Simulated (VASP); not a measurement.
# InP (F-43m) in VASP: single point with PBE

Aim: the single point of InP with PBE.

Everything below comes from runs of VASP 6.6.1. Logs are shortened: lines on timing, memory, paths and dates and some standing lists are left out, and cuts for length are marked.

### Step 1. The cell of the first run

Symmetry: F-43m, No. 216, cubic system. Conventional cell: a = 5.791 Å, b = 5.791 Å, c = 5.791 Å, α = 90.00°, β = 90.00°, γ = 90.00°. In (site symmetry -43m) has 4 P at 2.51 Å within 3.3 Å. Within 3.3 Å of P (site symmetry -43m) lie 4 In at 2.51 Å.

### Step 2. Single point, PBE (24.27 Å³/atom)

INCAR

```
SYSTEM = InP
ALGO     = Normal         ! electronic algorithm
EDIFF    = 1E-6           ! SCF threshold, eV
ENCUT    = 500            ! plane-wave cutoff, eV
GGA      = PE             ! functional
GGA_COMPAT= .FALSE.      
ISIF     = 2              ! what is computed and relaxed
ISMEAR   = 0              ! smearing method
LASPH    = .TRUE.         ! aspherical terms in the spheres
LCHARG   = .TRUE.         ! write CHGCAR
LELF     = .TRUE.         ! ELF
LREAL    = .FALSE.        ! projectors in reciprocal space
LVHAR    = .TRUE.       
LWAVE    = .FALSE.        ! write WAVECAR
NBANDS   = 16             ! bands
NELM     = 120            ! most SCF steps
PREC     = Accurate       ! precision mode
SIGMA    = 0.01           ! smearing width, eV
```

KPOINTS

```
k-points
0
G
  10 10 10
  0 0 0
```

POSCAR

```
InP
1.0
    0.0000000000      2.8953329753      2.8953329753
    2.8953329753      0.0000000000      2.8953329753
    2.8953329753      2.8953329753      0.0000000000
In P
1 1
Direct
    0.0000000000      0.0000000000      0.0000000000
    0.2500000000      0.2500000000      0.2500000000
```

Potentials or basis: VASP PAW PBE potentials, release 64 (In_d, P).

On the command line:

```console
> cat potpaw_PBE.64/In_d/POTCAR potpaw_PBE.64/P/POTCAR > POTCAR
> mpirun -np 1 vasp_std > vasp.out
```

OUTCAR:

```text
SYSTEM = InP
   EDIFF = 1E-6
   ENCUT = 500
   GGA = PE
   ISIF = 2
   ISMEAR = 0
   LASPH = .TRUE.
   LREAL = .FALSE.
   NELM = 120
   PREC = Accurate

 ion  position               nearest neighbor table
   1  0.000  0.000  0.000-   2 2.51   2 2.51   2 2.51   2 2.51
   2  0.250  0.250  0.250-   1 2.51   1 2.51   1 2.51   1 2.51

  LATTYP: Found a face centered cubic cell.
 ALAT       =     5.7906659506

  Lattice vectors:

 A1 = (   0.0000000000,   2.8953329753,   2.8953329753)
 A2 = (   2.8953329753,   0.0000000000,   2.8953329753)
 A3 = (   2.8953329753,   2.8953329753,   0.0000000000)

Analysis of symmetry for initial positions (statically):
=====================================================================
 Subroutine PRICEL returns:
 Original cell was already a primitive cell.

 Routine SETGRP: Setting up the symmetry group for a
 face centered cubic supercell.

 Subroutine GETGRP returns: Found 24 space group operations
 (whereof 24 operations were pure point group operations)
 out of a pool of 48 trial point group operations.

The static configuration has the point symmetry T_d .

Analysis of symmetry for dynamics (positions and initial velocities):
=====================================================================
 Subroutine PRICEL returns:
 Original cell was already a primitive cell.

 Routine SETGRP: Setting up the symmetry group for a
 face centered cubic supercell.

 Subroutine GETGRP returns: Found 24 space group operations
 (whereof 24 operations were pure point group operations)
 out of a pool of 48 trial point group operations.

The dynamic configuration has the point symmetry T_d .

 Subroutine INISYM returns: Found 24 space group operations
 (whereof 24 operations are pure point group operations),
 and found     1 'primitive' translations

----------------------------------------------------------------------------------------

                                     Primitive cell

  volume of cell :      48.5429

  direct lattice vectors                    reciprocal lattice vectors
     0.000000000  2.895332975  2.895332975    -0.172691709  0.172691709  0.172691709
     2.895332975  0.000000000  2.895332975     0.172691709 -0.172691709  0.172691709
     2.895332975  2.895332975  0.000000000     0.172691709  0.172691709 -0.172691709

  length of vectors
     4.094619161  4.094619161  4.094619161     0.299110814  0.299110814  0.299110814

  position of ions in fractional coordinates (direct lattice)
     0.000000000  0.000000000  0.000000000
     0.250000000  0.250000000  0.250000000

  ion indices of the primitive-cell ions
   primitive index   ion index
                 1           1
                 2           2

----------------------------------------------------------------------------------------

 KPOINTS: k-points

Automatic generation of k-mesh.
 Grid dimensions read from file:
 generate k-points for:   10   10   10

 Generating k-lattice:

  Cartesian coordinates                     Fractional coordinates (reciprocal lattice)
    -0.017269171  0.017269171  0.017269171     0.100000000  0.000000000  0.000000000
     0.017269171 -0.017269171  0.017269171     0.000000000  0.100000000  0.000000000
     0.017269171  0.017269171 -0.017269171     0.000000000  0.000000000  0.100000000

  Length of vectors
     0.029911081  0.029911081  0.029911081

  Shift w.r.t. Gamma in fractional coordinates (k-lattice)
     0.000000000  0.000000000  0.000000000

 Subroutine IBZKPT returns following result:
 ===========================================

 Found     47 irreducible k-points:

 Following reciprocal coordinates:
            Coordinates               Weight
  0.000000  0.000000  0.000000      1.000000
  0.100000  0.000000  0.000000      8.000000
  0.200000  0.000000  0.000000      8.000000
  0.300000  0.000000  0.000000      8.000000
  0.400000  0.000000  0.000000      8.000000
  0.500000  0.000000  0.000000      4.000000
[... 16 lines left out ...]
  0.300000  0.300000  0.000000      6.000000
  0.400000  0.300000  0.000000     24.000000
 [... further k-points ...]
   k-points           NKPTS =     47   k-points in BZ     NKDIM =     47   number of bands    NBANDS=     16
   number of dos      NEDOS =    301   number of ions     NIONS =      2
   total plane-waves  NPLWV =  27000
   dimension x,y,z NGX =    30 NGY =   30 NGZ =   30
   dimension x,y,z NGXF=    60 NGYF=   60 NGZF=   60
   ions per type =               1   1
   NGX,Y,Z   is equivalent  to a cutoff of  12.18, 12.18, 12.18 a.u.
   NGXF,Y,Z  is equivalent  to a cutoff of  24.36, 24.36, 24.36 a.u.
 SYSTEM =  InP
   PREC   = accura    normal or accurate (medium, high low for compatibility)
   ISTART =      0    job   : 0-new  1-cont  2-samecut
   ICHARG =      2    charge: 1-file 2-atom 10-const
   ISPIN  =      1    spin polarized calculation?
   LNONCOLLINEAR =      F non collinear calculations
   LSORBIT =      F    spin-orbit coupling
   LASPH  =      T    aspherical Exc in radial PAW
   ENCUT  =  500.0 eV  36.75 Ry    6.06 a.u.   7.47  7.47  7.47*2*pi/ulx,y,z
   NELM   =    120;   NELMIN=  2; NELMDL= -5     # of ELM steps
   EDIFF  = 0.1E-05   stopping-criterion for ELM
   LREAL  =      F    real-space projection
   EDIFFG = 0.1E-04   stopping-criterion for IOM
   NSW    =      0    number of steps for IOM
   IBRION =     -1    ionic relax: 0-MD 1-quasi-New 2-CG
   NFREE  =      0    steps in history (QN), initial steepest desc. (CG)
   ISIF   =      2    stress and relaxation
   ISYM   =      2    0-nonsym 1-usesym 2-fastsym
   POTIM  = 0.5000    time-step for ionic-motion
   TEBEG  =    0.0;   TEEND  =   0.0 temperature during run
   PSTRESS=    0.0 pullay stress
   NELECT =      18.0000    total number of electrons
   NUPDOWN=      -1.0000    fix difference up-down
   EMIN   =  10.00;   EMAX   =-10.00  energy-range for DOS
   EFERMI =   0.00;   METHOD = LEGACY
   ISMEAR =     0;   SIGMA  =   0.01  broadening in eV -4-tet -1-fermi 0-gaus
   EFERMI_NEDOS =   21; number of points for ismear=-14 and -15
   IALGO  =     38    algorithm
   IMIX   =      4    mixing-type and parameters
     AMIX     =   0.40;   BMIX     =  1.00
     AMIX_MAG =   1.60;   BMIX_MAG =  1.00
  volume/ion in A,a.u.               =      24.27       163.79
  Fermi-wavevector in a.u.,A,eV,Ry     =   1.176135  2.222573 18.820849  1.383293
  Thomas-Fermi vector in A             =   2.312504
   LORBIT       =      0    0 simple, 1 ext, 2 COOP (PROOUT), +10 PAW based schemes
   GGA     = PE    functional components
   LHFCALC =     F    Hartree Fock is set to
   AEXX    =    0.0000 exact exchange contribution
   IVDW    =     0    specifies the selected vdW correction
   LEPSILON=     F    determine dielectric tensor
   LRPA    =     F    only Hartree local field effects (RPA)
 non-spin polarized calculation
 Gauss-broadening in eV      SIGMA  =   0.01
  energy-cutoff  :      500.00
  volume of cell :       48.54
 maximum number of plane-waves:      1251
 NGX is ok and might be reduce to    30

 number of electron      18.0000008 magnetization

 Free energy of the ion-electron system (eV)
  ---------------------------------------------------
  ext. energy  EPLUGINS =         0.00000000
  ---------------------------------------------------
  free energy    TOTEN  =        -8.32954306 eV

  energy without entropy =       -8.32954306  energy(sigma->0) =       -8.32954306

 E-fermi :   5.6800     XC(G=0):  -9.4453

 val. band max:        5.5931792236   @ k =   0.0000   0.0000   0.0000
 cond. band min:       6.5025471636   @ k =   0.0000   0.0000   0.0000
 fundamental gap:      0.9093679401
 Fermi energy:         5.6799575523

 k-point     1 :       0.0000    0.0000    0.0000
  band No.  band energies     occupation
      1      -8.6699      2.00000
      2      -8.6699      2.00000
      3      -8.6699      2.00000
      4      -8.4987      2.00000
      5      -8.4987      2.00000
      6      -6.1790      2.00000
[... 8 lines left out ...]
     15      15.0996      0.00000
     16      15.0996      0.00000

 k-point     2 :       0.1000    0.0000    0.0000
  band No.  band energies     occupation
      1      -8.6847      2.00000
      2      -8.6644      2.00000
      3      -8.6644      2.00000
      4      -8.4987      2.00000
      5      -8.4987      2.00000
      6      -6.0570      2.00000
[... 8 lines left out ...]
     15      14.5946      0.00000
     16      14.9191      0.00000

 k-point     3 :       0.2000    0.0000    0.0000
  band No.  band energies     occupation
      1      -8.7214      2.00000
      2      -8.6509      2.00000
      3      -8.6509      2.00000
      4      -8.4975      2.00000
      5      -8.4975      2.00000
      6      -5.7067      2.00000
[... 8 lines left out ...]
     15      14.1649      0.00000
     16      15.0686      0.00000

 k-point     4 :       0.3000    0.0000    0.0000
  band No.  band energies     occupation
      1      -8.7637      2.00000
      2      -8.6371      2.00000
      3      -8.6371      2.00000
      4      -8.4930      2.00000
      5      -8.4930      2.00000
      6      -5.1806      2.00000
[... 8 lines left out ...]
     15      14.4723      0.00000
     16      14.6213      0.00000
[... 324 lines left out ...]
 k-point    22 :      -0.2000    0.2000    0.0000
  band No.  band energies     occupation
      1      -8.7751      2.00000
      2      -8.6277      2.00000
      3      -8.6261      2.00000
      4      -8.5043      2.00000
      5      -8.4895      2.00000
      6      -5.0038      2.00000
[... 8 lines left out ...]
     15      16.0171      0.00000
     16      17.1409      0.00000

 k-point    23 :       0.3000    0.3000    0.0000
  band No.  band energies     occupation
      1      -8.8177      2.00000
      2      -8.5937      2.00000
      3      -8.5937      2.00000
      4      -8.5356      2.00000
      5      -8.4726      2.00000
      6      -4.8528      2.00000
[... 8 lines left out ...]
     15      15.8194      0.00000
     16      18.7839      0.00000

 k-point    24 :       0.4000    0.3000    0.0000
  band No.  band energies     occupation
      1      -8.8396      2.00000
      2      -8.5834      2.00000
      3      -8.5794      2.00000
      4      -8.5397      2.00000
      5      -8.4684      2.00000
      6      -4.4044      2.00000
[... 8 lines left out ...]
     15      16.2551      0.00000
     16      18.5825      0.00000

 [... further k-points ...]

------------------------ aborting loop because EDIFF is reached ----------------------------------------

  FORCE on cell =-STRESS in cart. coord.  units (eV):
  Direction    XX          YY          ZZ          XY          YZ          ZX
  --------------------------------------------------------------------------------------
  -------------------------------------------------------------------------------------
  Total        1.8777054      1.8777054      1.8777054      0.0000000     -0.0000000     -0.0000000
  in kB       61.9744215     61.9744215     61.9744215      0.0000000     -0.0000000     -0.0000000
  external PRESSURE =      61.9744215 kB  Pullay stress =       0.0000000 kB

 VOLUME and BASIS-vectors are now :
 -----------------------------------------------------------------------------
  energy-cutoff  :      500.00
  volume of cell :       48.54
      direct lattice vectors                 reciprocal lattice vectors
     0.000000000  2.895332975  2.895332975    -0.172691709  0.172691709  0.172691709
     2.895332975  0.000000000  2.895332975     0.172691709 -0.172691709  0.172691709
     2.895332975  2.895332975  0.000000000     0.172691709  0.172691709 -0.172691709

 POSITION                                       TOTAL-FORCE (eV/Angst)
 -----------------------------------------------------------------------------------
      0.00000      0.00000      0.00000        -0.000000     -0.000000     -0.000000
      1.44767      1.44767      1.44767         0.000000      0.000000      0.000000
 -----------------------------------------------------------------------------------
    total drift:                               -0.000000     -0.000000     -0.000000

  FREE ENERGIE OF THE ION-ELECTRON SYSTEM (eV)
  ---------------------------------------------------
  free  energy   TOTEN  =        -8.3295430596 eV

  energy  without entropy=       -8.3295430596  energy(sigma->0) =       -8.32954306
```

Run time: 36 s. Hardware: 1 thread of Intel Xeon 8481C, shared host; peak memory 0.19 GiB.

What came out:

| Quantity | Value |
| --- | --- |
| Free energy | -8.3295 eV |
| Pressure | 6.2 GPa |
| Band gap on the k mesh | 0.91 eV |

Levels at points of the mesh, in eV from the valence-band top:
```
           k point  band 6  band 7  band 8  band 9  band 10  band 11  band 12  band 13
(0.00, 0.00, 0.00)  -11.77    0.00    0.00    0.00     0.91     4.09     4.09     4.09
(0.50, 0.00, 0.00)   -9.92   -5.93   -1.03   -1.03     1.59     4.81     4.81     7.17
(0.50, 0.50, 0.00)   -9.23   -5.91   -2.44   -2.44     1.70     2.26     9.44     9.84
```

Caveat: the cell stands under pressure; spin-orbit coupling is left out, which moves the levels of the heavy elements.
